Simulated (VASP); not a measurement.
**Mg2FeH6: relaxation of the atoms with LDA**

The system is Mg2FeH6.

```
Mg Fe H
1.0
     0.00000    3.21500    3.21500
     3.21500    0.00000    3.21500
     3.21500    3.21500    0.00000
Mg Fe H
2 1 6
Direct
  0.25000 0.25000 0.25000
  0.75000 0.75000 0.75000
  0.00000 0.00000 0.00000
  0.75800 0.24200 0.24200
  0.24200 0.75800 0.24200
  0.24200 0.75800 0.75800
  0.75800 0.24200 0.75800
  0.24200 0.24200 0.75800
  0.75800 0.75800 0.24200
```

```json
{
  "Program": "VASP 6.6.1",
  "Task": "relaxation of the atoms",
  "Functional": "LDA",
  "Potentials or basis": "VASP PAW LDA potentials, release 64 (Mg, Fe, H)",
  "Cutoff": "520 eV",
  "k mesh": "8 × 8 × 8",
  "Occupations": "gaussian, width 0.02 eV",
  "Spin": "no spin polarisation",
  "Dipole correction": "no",
  "Further INCAR settings": "ALGO = Normal; EDIFF = 1e-07; IBRION = 2; EDIFFG = -0.01; NSW = 60"
}
```

```json
{
  "Energy gained by relaxing": "0.1 meV/atom",
  "Ionic steps": "3",
  "Pressure after relaxing": "-6.2 GPa",
  "Band gap on the k mesh": "1.71 eV"
}
```

Step by step:
| step | energy change (eV) | largest force (eV/Å) | pressure (GPa) |
| --- | --- | --- | --- |
| 1 | 0.0000 | 0.0643 | -6.60 |
| 2 | -0.0008 | 0.0230 | -6.37 |
| 3 | -0.0009 | 0.0003 | -6.25 |

Final structure:
```cif
data_structure
_symmetry_space_group_name_H-M 'P 1'
_symmetry_Int_Tables_number 1
_cell_length_a 4.5467
_cell_length_b 4.5467
_cell_length_c 4.5467
_cell_angle_alpha 60.000
_cell_angle_beta 60.000
_cell_angle_gamma 60.000
_cell_volume 66.46
loop_
_atom_site_label
_atom_site_type_symbol
_atom_site_fract_x
_atom_site_fract_y
_atom_site_fract_z
_atom_site_occupancy
Mg1 Mg 0.25000 0.25000 0.25000 1
Mg2 Mg 0.75000 0.75000 0.75000 1
Fe1 Fe 0.00000 0.00000 0.00000 1
H1 H 0.75875 0.24125 0.24125 1
H2 H 0.24125 0.75875 0.24125 1
H3 H 0.24125 0.75875 0.75875 1
H4 H 0.75875 0.24125 0.75875 1
H5 H 0.24125 0.24125 0.75875 1
H6 H 0.75875 0.75875 0.24125 1
```

Levels at points of the mesh, in eV from the valence-band top:
```csv
k point,band 7,band 8,band 9,band 10,band 11,band 12
"(0.00, 0.00, 0.00)",-0.74,-0.74,-0.74,5.11,5.11,5.11
"(0.50, 0.00, 0.00)",-0.50,-0.28,-0.28,3.37,3.37,3.84
"(0.50, 0.50, 0.00)",-1.42,0.00,0.00,1.71,3.58,6.25
```

Wall time 75 s on 1 thread of Intel(R) Xeon(R) Processor (Emerald Rapids) (shared host), peak memory 0.19 GiB.

A k mesh can miss the band edges. Spin polarisation is off, so any magnetic state and its effect on volume and gap are missing.
